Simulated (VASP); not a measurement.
# Pb2O (I4_1/amd) in VASP: notebook, part 2 of 2

VASP 6.6.1. The steps go on from the part before.

## Step 3: Single point, PBE

Input file INCAR:

```
PREC = Accurate
ENCUT = 520
EDIFF = 1E-6
ISMEAR = 0
SIGMA = 0.1
LREAL = F
LASPH = T
NELM = 100
ALGO = Normal
ISIF = 2
LWAVE = F
LCHARG = F
GGA = PE
NBANDS = 43
```

Input file KPOINTS:

```
regular mesh
0
Gamma
  10 10 10
```

Input file POSCAR:

```
Pb2O
1.0
   -2.6787883396      2.6787883396      4.7382934780
    2.6787883396     -2.6787883396      4.7382934780
    2.6787883396      2.6787883396     -4.7382934780
Pb O
4 2
Direct
    0.2618428657      0.2618428657      0.0000000000
    0.0118428657      0.5118428657      0.5000000000
    0.4881571343      0.9881571343      0.5000000000
    0.7381571343      0.7381571343      0.0000000000
    0.0000000000      0.0000000000      0.0000000000
    0.7500000000      0.2500000000      0.5000000000
```

Potentials or basis: VASP PAW PBE potentials, release 64 (Pb_d, O).

On the command line:

```bash
$ cat potpaw_PBE.64/Pb_d/POTCAR potpaw_PBE.64/O/POTCAR > POTCAR
$ mpirun -np 1 vasp_std > vasp.out
```

OUTCAR:

```text
PREC = Accurate
   ENCUT = 520
   EDIFF = 1E-6
   ISMEAR = 0
   LREAL = F
   LASPH = T
   NELM = 100
   ISIF = 2
   GGA = PE

 ion  position               nearest neighbor table
   1  0.262  0.262  0.000-   5 2.48   6 2.68   6 2.68   3 3.43   3 3.43   2 3.58   2 3.58   2 3.58
                             2 3.58   3 3.73   3 3.73   4 3.80   4 3.80   4 3.80   4 3.80
   2  0.012  0.512  0.500-   6 2.48   5 2.68   5 2.68   4 3.43   4 3.43   1 3.58   1 3.58   1 3.58
                             1 3.58   4 3.73   4 3.73   3 3.80   3 3.80   3 3.80   3 3.80
   3  0.488  0.988  0.500-   6 2.48   5 2.68   5 2.68   1 3.43   1 3.43   4 3.58   4 3.58   4 3.58
                             4 3.58   1 3.73   1 3.73   2 3.80   2 3.80   2 3.80   2 3.80
   4  0.738  0.738  0.000-   5 2.48   6 2.68   6 2.68   2 3.43   2 3.43   3 3.58   3 3.58   3 3.58
                             3 3.58   2 3.73   2 3.73   1 3.80   1 3.80   1 3.80   1 3.80
   5  0.000  0.000  0.000-   1 2.48   4 2.48   3 2.68   2 2.68   2 2.68   3 2.68
   6  0.750  0.250  0.500-   2 2.48   3 2.48   1 2.68   4 2.68   1 2.68   4 2.68

  LATTYP: Found a body centered tetragonal cell.
 ALAT       =     5.3575766792
 C/A-ratio  =     1.7688196592

  Lattice vectors:

 A1 = (  -2.6787883396,   2.6787883396,   4.7382934780)
 A2 = (   2.6787883396,  -2.6787883396,   4.7382934780)
 A3 = (   2.6787883396,   2.6787883396,  -4.7382934780)

Analysis of symmetry for initial positions (statically):
=====================================================================
 Subroutine PRICEL returns:
 Original cell was already a primitive cell.

 Routine SETGRP: Setting up the symmetry group for a
 body centered tetragonal supercell.

 Subroutine GETGRP returns: Found 16 space group operations
 (whereof  8 operations were pure point group operations)
 out of a pool of 16 trial point group operations.

The static configuration has the point symmetry D_2d.
 The point group associated with its full space group is D_4h.

Analysis of symmetry for dynamics (positions and initial velocities):
=====================================================================
 Subroutine PRICEL returns:
 Original cell was already a primitive cell.

 Routine SETGRP: Setting up the symmetry group for a
 body centered tetragonal supercell.

 Subroutine GETGRP returns: Found 16 space group operations
 (whereof  8 operations were pure point group operations)
 out of a pool of 16 trial point group operations.

The dynamic configuration has the point symmetry D_2d.
 The point group associated with its full space group is D_4h.

 Subroutine INISYM returns: Found 16 space group operations
 (whereof  8 operations are pure point group operations),
 and found     1 'primitive' translations

----------------------------------------------------------------------------------------

                                     Primitive cell

  volume of cell :     136.0062

  direct lattice vectors                    reciprocal lattice vectors
    -2.678788340  2.678788340  4.738293478     0.000000000  0.186651552  0.105523223
     2.678788340 -2.678788340  4.738293478     0.186651552  0.000000000  0.105523223
     2.678788340  2.678788340 -4.738293478     0.186651552  0.186651552  0.000000000

  length of vectors
     6.066567318  6.066567318  6.066567318     0.214415373  0.214415373  0.263965156

  position of ions in fractional coordinates (direct lattice)
     0.261842866  0.261842866  0.000000000
     0.011842866  0.511842866  0.500000000
     0.488157134  0.988157134  0.500000000
[... 42 lines left out ...]
  0.100000 -0.000000  0.000000      8.000000
  0.200000 -0.000000  0.000000      8.000000
  0.300000  0.000000  0.000000      8.000000
  0.400000  0.000000 -0.000000      8.000000
  0.500000  0.000000  0.000000      4.000000
[... 16 lines left out ...]
  0.300000  0.300000  0.000000      8.000000
  0.400000  0.300000 -0.000000     16.000000
 [... further k-points ...]
   k-points           NKPTS =    102   k-points in BZ     NKDIM =    102   number of bands    NBANDS=     43
   number of dos      NEDOS =    301   number of ions     NIONS =      6
   total plane-waves  NPLWV = 110592
   dimension x,y,z NGX =    48 NGY =   48 NGZ =   48
   dimension x,y,z NGXF=    96 NGYF=   96 NGZF=   96
   ions per type =               4   2
   NGX,Y,Z   is equivalent  to a cutoff of  13.15, 13.15, 13.15 a.u.
   NGXF,Y,Z  is equivalent  to a cutoff of  26.31, 26.31, 26.31 a.u.
 SYSTEM =  unknown system
   PREC   = accura    normal or accurate (medium, high low for compatibility)
   ISTART =      0    job   : 0-new  1-cont  2-samecut
   ICHARG =      2    charge: 1-file 2-atom 10-const
   ISPIN  =      1    spin polarized calculation?
   LNONCOLLINEAR =      F non collinear calculations
   LSORBIT =      F    spin-orbit coupling
   LASPH  =      T    aspherical Exc in radial PAW
   ENCUT  =  520.0 eV  38.22 Ry    6.18 a.u.  11.28 11.28 11.28*2*pi/ulx,y,z
   NELM   =    100;   NELMIN=  2; NELMDL= -5     # of ELM steps
   EDIFF  = 0.1E-05   stopping-criterion for ELM
   LREAL  =      F    real-space projection
   EDIFFG = 0.1E-04   stopping-criterion for IOM
   NSW    =      0    number of steps for IOM
   IBRION =     -1    ionic relax: 0-MD 1-quasi-New 2-CG
   NFREE  =      0    steps in history (QN), initial steepest desc. (CG)
   ISIF   =      2    stress and relaxation
   ISYM   =      2    0-nonsym 1-usesym 2-fastsym
   POTIM  = 0.5000    time-step for ionic-motion
   TEBEG  =    0.0;   TEEND  =   0.0 temperature during run
   PSTRESS=    0.0 pullay stress
   NELECT =      68.0000    total number of electrons
   NUPDOWN=      -1.0000    fix difference up-down
   EMIN   =  10.00;   EMAX   =-10.00  energy-range for DOS
   EFERMI =   0.00;   METHOD = LEGACY
   ISMEAR =     0;   SIGMA  =   0.10  broadening in eV -4-tet -1-fermi 0-gaus
   EFERMI_NEDOS =   21; number of points for ismear=-14 and -15
   IALGO  =     38    algorithm
   IMIX   =      4    mixing-type and parameters
     AMIX     =   0.40;   BMIX     =  1.00
     AMIX_MAG =   1.60;   BMIX_MAG =  1.00
  volume/ion in A,a.u.               =      22.67       152.97
  Fermi-wavevector in a.u.,A,eV,Ry     =   1.299346  2.455408 22.970724  1.688301
  Thomas-Fermi vector in A             =   2.430616
   LORBIT       =      0    0 simple, 1 ext, 2 COOP (PROOUT), +10 PAW based schemes
   GGA     = PE    functional components
   LHFCALC =     F    Hartree Fock is set to
   AEXX    =    0.0000 exact exchange contribution
   IVDW    =     0    specifies the selected vdW correction
   LEPSILON=     F    determine dielectric tensor
   LRPA    =     F    only Hartree local field effects (RPA)
 non-spin polarized calculation
 Gauss-broadening in eV      SIGMA  =   0.10
  energy-cutoff  :      520.00
  volume of cell :      136.01
 maximum number of plane-waves:      3682
 NGX is ok and might be reduce to    48

 number of electron      67.9999993 magnetization

 Free energy of the ion-electron system (eV)
  ---------------------------------------------------
  ext. energy  EPLUGINS =         0.00000000
  ---------------------------------------------------
  free energy    TOTEN  =       -27.29214544 eV

  energy without entropy =      -27.28154132  energy(sigma->0) =      -27.28684338

 E-fermi :   6.7852     XC(G=0): -10.2992

 val. band max:        6.7842708387   @ k =  -0.2000   0.5000   0.1000
 cond. band min:       6.8112357405   @ k =  -0.2000  -0.4000   0.1000
 fundamental gap:      0.0269649018
 Fermi energy:         6.7852375032

 k-point     1 :       0.0000    0.0000    0.0000
  band No.  band energies     occupation
      1     -11.5608      2.00000
      2     -11.4701      2.00000
      3     -10.2705      2.00000
      4     -10.2219      2.00000
      5     -10.2219      2.00000
      6     -10.1650      2.00000
[... 1093 lines left out ...]
     42      11.3627      0.00000
     43      12.1664      0.00000

 [... further k-points ...]
[... 5 lines left out ...]
  --------------------------------------------------------------------------------------
  -------------------------------------------------------------------------------------
  Total       -0.0546288     -0.0546288     -0.0575446      0.0000000      0.0000000      0.0000000
  in kB       -0.6435364     -0.6435364     -0.6778856      0.0000000      0.0000000      0.0000000
  external PRESSURE =      -0.6549861 kB  Pullay stress =       0.0000000 kB

 VOLUME and BASIS-vectors are now :
 -----------------------------------------------------------------------------
  energy-cutoff  :      520.00
  volume of cell :      136.01
      direct lattice vectors                 reciprocal lattice vectors
    -2.678788340  2.678788340  4.738293478     0.000000000  0.186651552  0.105523223
     2.678788340 -2.678788340  4.738293478     0.186651552  0.000000000  0.105523223
     2.678788340  2.678788340 -4.738293478     0.186651552  0.186651552  0.000000000

 POSITION                                       TOTAL-FORCE (eV/Angst)
 -----------------------------------------------------------------------------------
      0.00000      0.00000      2.48138         0.000000      0.000000      0.008268
      2.67879      0.00000      0.11223        -0.000000     -0.000000      0.008268
      2.67879      0.00000      4.62606         0.000000      0.000000     -0.008268
      0.00000      0.00000      6.99521        -0.000000     -0.000000     -0.008268
      0.00000      0.00000      0.00000         0.000000      0.000000      0.000000
      0.00000      2.67879      2.36915         0.000000      0.000000      0.000000
 -----------------------------------------------------------------------------------
    total drift:                               -0.000000     -0.000000      0.000000

  FREE ENERGIE OF THE ION-ELECTRON SYSTEM (eV)
  ---------------------------------------------------
  free  energy   TOTEN  =       -27.2921454421 eV

  energy  without entropy=      -27.2815413241  energy(sigma->0) =      -27.28684338
```

stdout:

```text
POSCAR found type information on POSCAR PbO
 POSCAR found :  2 types and       6 ions
 scaLAPACK will be used
 LDA part: xc-table for (Slater+PW92), standard interpolation
 POSCAR, INCAR and KPOINTS ok, starting setup
 FFT: planning ... GRIDC
 FFT: planning ... GRID_SOFT
 FFT: planning ... GRID
 WAVECAR not read
 entering main loop
```

It took 16 min on 1 thread of Intel Xeon Platinum 8259CL at 2.50GHz (Skylake/Cascade Lake), shared host; peak memory 0.61 GiB.

What came out:

| Property | Result |
| --- | --- |
| Free energy | -27.2921 eV |
| Pressure | -0.1 GPa |
| Largest force | 0.008 eV/Å |
| Band gap on the k mesh | zero (bands 34 and 35 overlap by 0.70 eV) |

Forces in eV/Å, atoms in the order of the input:
```
Pb   0.000  0.000  0.008
Pb   0.000  0.000  0.008
Pb   0.000  0.000 -0.008
Pb   0.000  0.000 -0.008
O    0.000  0.000  0.000
O    0.000  0.000  0.000
```

Levels at points of the mesh, in eV from the Fermi level:
| k point | band 30 | band 31 | band 32 | band 33 | band 34 | band 35 | band 36 | band 37 | band 38 | band 39 |
| --- | --- | --- | --- | --- | --- | --- | --- | --- | --- | --- |
| (0.00, 0.00, 0.00) | -4.10 | -4.10 | -2.13 | -0.50 | -0.50 | 0.65 | 1.23 | 1.23 | 2.08 | 2.17 |
| (0.50, 0.00, 0.00) | -3.36 | -2.27 | -1.66 | -0.83 | -0.16 | 0.76 | 1.22 | 1.30 | 1.85 | 3.65 |
| (0.50, 0.50, 0.00) | -2.75 | -1.95 | -1.95 | -1.65 | -1.65 | 0.76 | 0.76 | 3.21 | 3.21 | 4.11 |
| (0.50, 0.50, 0.50) | -3.42 | -3.14 | -3.14 | -0.33 | -0.33 | 2.19 | 2.19 | 3.06 | 3.06 | 4.23 |

Caveat: semilocal functionals underestimate gaps, and a narrow one can read as zero; spin-orbit coupling is left out, which moves the levels of the heavy elements.

The gap in the log of VASP goes by the Fermi energy; the results here count the filled bands.